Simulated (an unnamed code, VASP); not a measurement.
**Two plane-wave programs on GaBiSe4**

```
Ga Bi Se
1.0
     5.65042    0.00000    0.00000
     0.00000    5.65042    0.00000
     0.00000    0.00000    5.69415
Ga Bi Se
1 1 4
Direct
  0.00000 0.00000 0.00000
  0.50000 0.50000 0.50000
  0.00000 0.50000 0.50000
  0.50000 0.00000 0.50000
  0.00000 0.00000 0.50000
  0.50000 0.50000 0.00000
```

Alike in both runs: functional PBE; k mesh 4 × 4 × 4; occupations gaussian, width 0.1 eV; no spin polarisation.

The unnamed code relaxed the structure, and its values are those at the end. VASP's run is a single point on that final structure, the one shown.

|  | VASP | unnamed code |
| --- | --- | --- |
| version | VASP 6.6.1 | unnamed code |
| potentials or method | VASP PAW PBE potentials, release 64 (Ga_d, Bi_d, Se) | scalar-relativistic, plane waves, PAW |
| plane-wave cutoff (eV) | 520 | 420 |
| valence electrons in the cell | 52 | 92 |

```tsv
	VASP	unnamed code	unnamed code less VASP
gap on the k mesh at the Fermi level (eV)	none	none	-
pressure (GPa)	0.0	0.0	-0.01
```

A gap of «none» marks a metal or a gap that the smearing closes. VASP's potentials hold 52 valence electrons a cell and the unnamed code's 92, so a difference there can come from the potentials and not from the codes.

Neither program's run includes spin-orbit coupling.

How long it took:

- unnamed code: 108 s of wall time on 1 thread of an AMD EPYC (Zen 3), started by `dft run input.yaml --threads 1 --pin off --max-ram 2560MiB --backend cpu --events-out ev --progress --plain --runs-dir out`.

Each run was timed once on a shared host, so it is rough. The unnamed code's time covers its whole relaxation, of 6 steps. The unnamed code was a development build.
